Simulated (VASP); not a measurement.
# B16CN16O in VASP: a series of runs

Runs on B16CN16O. Level: PBE+D3(BJ). Tasks: single point.

Everything below comes from runs of VASP 6.6.1. Logs are shortened: lines on timing, memory, paths and dates and some standing lists are left out, and cuts for length are marked.

**1. The cell of the first run**

The cell holds a slab with vacuum, 34 atoms: a = 10.040 Å, b = 10.040 Å, c = 13.000 Å, α = 90.00°, β = 90.00°, γ = 120.00°.

**2. Single point, PBE+D3(BJ)**

INCAR reads:

```
SYSTEM = B16CN16O
ALGO = Normal
EDIFF = 1E-6
ENCUT = 520
GGA = PE
GGA_COMPAT = .FALSE.
ISIF = 2
ISMEAR = -1
IVDW = 12
LASPH = .TRUE.
LCHARG = .FALSE.
LREAL = Auto
LWAVE = .FALSE.
NBANDS = 92
NELM = 120
NELMDL = -8
PREC = Accurate
SIGMA = 0.05
```

KPOINTS reads:

```
k-points
0
G
  1 1 1
  0 0 0
```

POSCAR reads:

```
B16CN16O
1.0
   10.0400000000      0.0000000000      0.0000000000
   -5.0200000000      8.6948950000      0.0000000000
    0.0000000000      0.0000000000     13.0000000000
B N C O
16 16 1 1
Direct
    0.0027942927      0.0040089041      0.0708213077
    0.0027859895      0.2539962817      0.0708095385
    0.0027360720      0.5039735385      0.0710161538
    0.0027371873      0.7539773626      0.0715459231
    0.2528374304      0.0040469724      0.0712843846
    0.2528106412      0.2540282545      0.0707796154
    0.2528234896      0.5040198875      0.0713553077
    0.2529126345      0.7540368228      0.0720834615
    0.5027916655      0.0039488688      0.0706704615
    0.5028086767      0.2540197438      0.0701836923
    0.5027876482      0.5040505952      0.0705536923
    0.5027507076      0.7540223315      0.0709692308
    0.7527720276      0.0039872822      0.0703936154
    0.7527870190      0.2539834006      0.0702265385
    0.7527992570      0.5040335737      0.0701481538
    0.7527752110      0.7540364777      0.0705492308
    0.1694796231      0.0873395251      0.0710927692
    0.1694411712      0.3373578404      0.0713139231
    0.1693743066      0.5873155455      0.0717485385
    0.1694487822      0.8372882019      0.0721637692
    0.4194408703      0.0873185933      0.0705816154
    0.4194546771      0.3373639360      0.0705750000
    0.4194332301      0.5873714404      0.0711746923
    0.4194640169      0.8373178745      0.0710219231
    0.6694675333      0.0873404452      0.0701653846
    0.6694904025      0.3373716416      0.0698923846
    0.6694865839      0.5873761558      0.0703606154
    0.6694576361      0.8373527225      0.0706168462
    0.9194878370      0.0873513711      0.0706363077
    0.9194698262      0.3373380587      0.0705672308
    0.9194755094      0.5873669550      0.0709704615
    0.9194648523      0.8373392663      0.0709335385
    0.1741447177      0.6605758896      0.3175577692
    0.0472429734      0.6159540742      0.3313912308
```

Potentials or basis: VASP PAW PBE potentials, release 64 (B, N, C, O).

The run is started by

```
$ cat potpaw_PBE.64/B/POTCAR potpaw_PBE.64/N/POTCAR potpaw_PBE.64/C/POTCAR potpaw_PBE.64/O/POTCAR > POTCAR
$ mpirun -np 1 vasp_gam > vasp.out
```

OUTCAR:

```text
SYSTEM = B16CN16O
   EDIFF = 1E-6
   ENCUT = 520
   GGA = PE
   ISIF = 2
   ISMEAR = -1
   IVDW = 12
   LASPH = .TRUE.
   LREAL = Auto
   NELM = 120
   NELMDL = -8
   PREC = Accurate
 IVDW          = 12

 ion  position               nearest neighbor table
   1  0.003  0.004  0.071-  29 1.45  32 1.45  17 1.45
   2  0.003  0.254  0.071-  29 1.45  18 1.45  30 1.45
   3  0.003  0.504  0.071-  30 1.45  19 1.45  31 1.45
   4  0.003  0.754  0.072-  31 1.45  32 1.45  20 1.45
   5  0.253  0.004  0.071-  21 1.45  17 1.45  20 1.45
   6  0.253  0.254  0.071-  22 1.45  17 1.45  18 1.45
[... 24 lines left out ...]
  31  0.919  0.587  0.071-   4 1.45   3 1.45  15 1.45
  32  0.919  0.837  0.071-   4 1.45   1 1.45  16 1.45
  33  0.174  0.661  0.318-  34 1.13
  34  0.047  0.616  0.331-  33 1.13

  LATTYP: Found a hexagonal cell.
 ALAT       =    10.0400000000
 C/A-ratio  =     1.2948207171

  Lattice vectors:

 A1 = (  10.0400000000,   0.0000000000,   0.0000000000)
 A2 = (  -5.0200000000,   8.6948950000,   0.0000000000)
 A3 = (   0.0000000000,   0.0000000000,  13.0000000000)

Analysis of symmetry for initial positions (statically):
=====================================================================
 Subroutine PRICEL returns:
 Original cell was already a primitive cell.

 Routine SETGRP: Setting up the symmetry group for a
 hexagonal supercell.

 Subroutine GETGRP returns: Found  1 space group operations
 (whereof  1 operations were pure point group operations)
 out of a pool of 24 trial point group operations.

The static configuration has the point symmetry C_1 .

Analysis of symmetry for dynamics (positions and initial velocities):
=====================================================================
 Subroutine PRICEL returns:
 Original cell was already a primitive cell.

 Routine SETGRP: Setting up the symmetry group for a
 hexagonal supercell.

 Subroutine GETGRP returns: Found  1 space group operations
 (whereof  1 operations were pure point group operations)
 out of a pool of 24 trial point group operations.

The dynamic configuration has the point symmetry C_1 .

 Subroutine INISYM returns: Found  1 space group operations
 (whereof  1 operations are pure point group operations),
 and found     1 'primitive' translations

----------------------------------------------------------------------------------------

                                     Primitive cell

  volume of cell :    1134.8577

  direct lattice vectors                    reciprocal lattice vectors
    10.040000000  0.000000000  0.000000000     0.099601594  0.057505007  0.000000000
    -5.020000000  8.694895000  0.000000000     0.000000000  0.115010014  0.000000000
     0.000000000  0.000000000 13.000000000     0.000000000  0.000000000  0.076923077

  length of vectors
    10.040000000 10.039999953 13.000000000     0.115010014  0.115010014  0.076923077

  position of ions in fractional coordinates (direct lattice)
     0.002794293  0.004008904  0.070821308
     0.002785989  0.253996282  0.070809539
     0.002736072  0.503973538  0.071016154
     0.002737187  0.753977363  0.071545923
     0.252837430  0.004046972  0.071284385
     0.252810641  0.254028254  0.070779615
[... 26 lines left out ...]
     0.174144718  0.660575890  0.317557769
     0.047242973  0.615954074  0.331391231

  ion indices of the primitive-cell ions
   primitive index   ion index
                 1           1
                 2           2
                 3           3
                 4           4
                 5           5
                 6           6
[... 26 lines left out ...]
                33          33
                34          34

----------------------------------------------------------------------------------------

 KPOINTS: k-points

Automatic generation of k-mesh.
 Grid dimensions read from file:
 generate k-points for:    1    1    1

 Generating k-lattice:

  Cartesian coordinates                     Fractional coordinates (reciprocal lattice)
     0.099601594  0.057505007  0.000000000     1.000000000  0.000000000  0.000000000
     0.000000000  0.115010014  0.000000000     0.000000000  1.000000000  0.000000000
     0.000000000  0.000000000  0.076923077     0.000000000  0.000000000  1.000000000

  Length of vectors
     0.115010014  0.115010014  0.076923077

  Shift w.r.t. Gamma in fractional coordinates (k-lattice)
     0.000000000  0.000000000  0.000000000

 Subroutine IBZKPT returns following result:
 ===========================================

 Found      1 irreducible k-points:

 Following reciprocal coordinates:
            Coordinates               Weight
  0.000000  0.000000  0.000000      1.000000
   k-points           NKPTS =      1   k-points in BZ     NKDIM =      1   number of bands    NBANDS=     92
   number of dos      NEDOS =    301   number of ions     NIONS =     34
   total plane-waves  NPLWV = 627200
   dimension x,y,z NGX =    80 NGY =   80 NGZ =   98
   dimension x,y,z NGXF=   160 NGYF=  160 NGZF=  196
   ions per type =              16  16   1   1
   NGX,Y,Z   is equivalent  to a cutoff of  13.25, 13.25, 12.53 a.u.
   NGXF,Y,Z  is equivalent  to a cutoff of  26.49, 26.49, 25.06 a.u.
 SYSTEM =  B16CN16O
   PREC   = accura    normal or accurate (medium, high low for compatibility)
   ISTART =      0    job   : 0-new  1-cont  2-samecut
   ICHARG =      2    charge: 1-file 2-atom 10-const
   ISPIN  =      1    spin polarized calculation?
   LNONCOLLINEAR =      F non collinear calculations
   LSORBIT =      F    spin-orbit coupling
   LASPH  =      T    aspherical Exc in radial PAW
   ENCUT  =  520.0 eV  38.22 Ry    6.18 a.u.  18.67 18.67 24.17*2*pi/ulx,y,z
   NELM   =    120;   NELMIN=  2; NELMDL= -8     # of ELM steps
   EDIFF  = 0.1E-05   stopping-criterion for ELM
   LREAL  =      T    real-space projection
   EDIFFG = 0.1E-04   stopping-criterion for IOM
   NSW    =      0    number of steps for IOM
   IBRION =     -1    ionic relax: 0-MD 1-quasi-New 2-CG
   NFREE  =      0    steps in history (QN), initial steepest desc. (CG)
   ISIF   =      2    stress and relaxation
   ISYM   =      2    0-nonsym 1-usesym 2-fastsym
   POTIM  = 0.5000    time-step for ionic-motion
   TEBEG  =    0.0;   TEEND  =   0.0 temperature during run
   PSTRESS=    0.0 pullay stress
   NELECT =     138.0000    total number of electrons
   NUPDOWN=      -1.0000    fix difference up-down
   EMIN   =  10.00;   EMAX   =-10.00  energy-range for DOS
   EFERMI =   0.00;   METHOD = LEGACY
   ISMEAR =    -1;   SIGMA  =   0.05  broadening in eV -4-tet -1-fermi 0-gaus
   EFERMI_NEDOS =   21; number of points for ismear=-14 and -15
   IALGO  =     38    algorithm
   IMIX   =      4    mixing-type and parameters
     AMIX     =   0.40;   BMIX     =  1.00
     AMIX_MAG =   1.60;   BMIX_MAG =  1.00
  volume/ion in A,a.u.               =      33.38       225.25
  Fermi-wavevector in a.u.,A,eV,Ry     =   0.811062  1.532685  8.950206  0.657822
  Thomas-Fermi vector in A             =   1.920352
   LORBIT       =      0    0 simple, 1 ext, 2 COOP (PROOUT), +10 PAW based schemes
   GGA     = PE    functional components
   LHFCALC =     F    Hartree Fock is set to
   AEXX    =    0.0000 exact exchange contribution
   IVDW    =    12    specifies the selected vdW correction
   LEPSILON=     F    determine dielectric tensor
   LRPA    =     F    only Hartree local field effects (RPA)
 non-spin polarized calculation
  energy-cutoff  :      520.00
  volume of cell :     1134.86
 maximum number of plane-waves:     15280
 NGX is ok and might be reduce to    80
   NGX = 37   NGY = 37   NGZ = 49

 number of electron     137.9999986 magnetization

 Free energy of the ion-electron system (eV)
  ---------------------------------------------------
  ext. energy  EPLUGINS =         0.00000000
  ---------------------------------------------------
  free energy    TOTEN  =      -296.11876316 eV

  energy without entropy =     -296.11876316  energy(sigma->0) =     -296.11876316

 E-fermi :  -3.1785     XC(G=0):  -3.5297

 val. band max:       -4.5249110494   @ k =   0.0000   0.0000   0.0000
 cond. band min:       0.1348156171   @ k =   0.0000   0.0000   0.0000
 fundamental gap:      4.6597266666
 Fermi energy:        -3.1785246179

 k-point     1 :       0.0000    0.0000    0.0000
  band No.  band energies     occupation
      1     -27.1435      2.00000
      2     -21.2522      2.00000
      3     -20.1144      2.00000
      4     -20.1093      2.00000
      5     -20.1053      2.00000
      6     -20.1029      2.00000
[... 73 lines left out ...]
     80       2.0970      0.00000
     81       2.1078      0.00000
 [bands above 81 left out]

------------------------ aborting loop because EDIFF is reached ----------------------------------------

 Edisp (eV)   -2.61488

 E8    (eV) :    -0.8284

  FORCE on cell =-STRESS in cart. coord.  units (eV):
  Direction    XX          YY          ZZ          XY          YZ          ZX
  --------------------------------------------------------------------------------------
  -------------------------------------------------------------------------------------
  Total      -0.03064    -0.95671    -0.38550     0.43825    -0.04545    -0.19816
  in kB      -0.04325    -1.35067    -0.54425     0.61872    -0.06416    -0.27976
  external pressure =       -0.65 kB  Pullay stress =        0.00 kB

 VOLUME and BASIS-vectors are now :
 -----------------------------------------------------------------------------
  energy-cutoff  :      520.00
  volume of cell :     1134.86
      direct lattice vectors                 reciprocal lattice vectors
    10.040000000  0.000000000  0.000000000     0.099601594  0.057505007  0.000000000
    -5.020000000  8.694895000  0.000000000     0.000000000  0.115010014  0.000000000
     0.000000000  0.000000000 13.000000000     0.000000000  0.000000000  0.076923077

 POSITION                                       TOTAL-FORCE (eV/Angst)
 -----------------------------------------------------------------------------------
      0.00793      0.03486      0.92068         0.006200     -0.001175      0.024093
     -1.24709      2.20847      0.92052         0.004946     -0.002131      0.008868
     -2.50248      4.38200      0.92321        -0.017151     -0.004363     -0.020188
     -3.75748      6.55575      0.93010         0.004808      0.011901     -0.026875
      2.51817      0.03519      0.92670        -0.003589     -0.011844      0.009964
      1.26300      2.20875      0.92014         0.000214     -0.001484      0.041177
[... 26 lines left out ...]
     -1.56768      5.74364      4.12825         1.081699      0.414033     -0.191511
     -2.61777      5.35566      4.30809        -1.083698     -0.399902      0.184177
 -----------------------------------------------------------------------------------
    total drift:                               -0.017731      0.005730     -0.008469

  FREE ENERGIE OF THE ION-ELECTRON SYSTEM (eV)
  ---------------------------------------------------
  free  energy   TOTEN  =      -298.7336395116 eV

  energy  without entropy=     -298.7336395116  energy(sigma->0) =     -298.73363951
```

Wall time 4.4 min (1 thread of Intel Xeon 8481C, shared host); peak memory 1.1 GiB.

Results:

```
Free energy                : -298.7336 eV
Largest force              : 1.174 eV/Å
Band gap on the k mesh     : 4.66 eV
Dispersion energy per atom : -0.077 eV
```

Forces in eV/Å, atoms in the order of the input:
```
B    0.006 -0.001  0.024
B    0.005 -0.002  0.009
B   -0.017 -0.004 -0.020
B    0.005  0.012 -0.027
B   -0.004 -0.012  0.010
B    0.000 -0.001  0.041
B    0.005  0.000  0.023
B   -0.010  0.011 -0.073
B   -0.008  0.008 -0.011
B   -0.003  0.001  0.016
B    0.004  0.002  0.027
B    0.016 -0.003  0.015
B    0.005  0.003  0.016
B   -0.013  0.003 -0.010
B   -0.010 -0.004  0.046
B    0.003 -0.006  0.020
N   -0.005  0.002 -0.021
N    0.007  0.002 -0.029
N    0.014 -0.003 -0.011
N    0.005  0.004  0.017
N    0.013  0.005  0.008
N    0.006 -0.002 -0.026
N    0.001 -0.011 -0.023
N   -0.013  0.008  0.019
N   -0.002 -0.002  0.013
N    0.002 -0.007 -0.001
N   -0.007 -0.006 -0.020
N   -0.007 -0.003 -0.014
N   -0.009 -0.003 -0.013
N   -0.004  0.009  0.010
N    0.015 -0.015 -0.006
N    0.001  0.003  0.000
C    1.082  0.414 -0.192
O   -1.084 -0.400  0.184
```

Caveat: the k points lie up to 0.72 Å⁻¹ apart; there is no dipole correction, which matters where the two faces differ.

(Continued in part 2 of 2.)
